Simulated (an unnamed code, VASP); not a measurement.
Two plane-wave programs on WF3

```
CELL_PARAMETERS angstrom
2.98455 0.00000 0.00000
0.00000 2.98455 0.00000
0.00000 0.00000 6.69659
ATOMIC_POSITIONS crystal
W 0.50000 0.50000 0.37573
F 0.50000 0.50000 0.65432
F 0.00000 0.00000 0.15409
F 0.00000 0.00000 0.49733
```

Alike in both runs: functional PBE; k mesh 7 × 7 × 3; occupations gaussian, width 0.2 eV; no spin polarisation.

The unnamed code relaxed the structure, and its values are those at the end. VASP's run is a single point on that final structure, the one shown.

|  | VASP | unnamed code |
| --- | --- | --- |
| version | VASP 6.6.1 | unnamed code |
| potentials or method | VASP PAW PBE potentials, release 64 (W_sv, F) | scalar-relativistic, plane waves, PAW |
| plane-wave cutoff (eV) | 600 | 420 |
| valence electrons in the cell | 35 | 35 |

|  | VASP | unnamed code | unnamed code less VASP |
| --- | --- | --- | --- |
| gap on the k mesh at the Fermi level (eV) | none | none | - |
| pressure (GPa) | 1.1 | 0.3 | -0.80 |
| rms of the force components (eV/Å) | 0.178 | 0.001 | -0.1763 |

A gap of «none» marks a metal or a gap that the smearing closes. One of these differences is far larger than is usual between the two programs; its cause wasn't traced. The functional is the same, so the differences come from potentials, cutoffs and numerics.

Spin-orbit coupling is off throughout.

Time and hardware:

- unnamed code: 23 s of wall time on 1 thread of an Intel Xeon 6975P-C (Granite Rapids), started by `dft run input.yaml --threads 1 --pin off --max-ram 2560MiB --backend cpu --events-out ev --progress --plain --runs-dir out`.

Each run was timed once on a host shared with other jobs, which can slow it. The unnamed code's time covers its whole relaxation, of 13 steps. The unnamed code was a development build. These times show the scale of the cost.
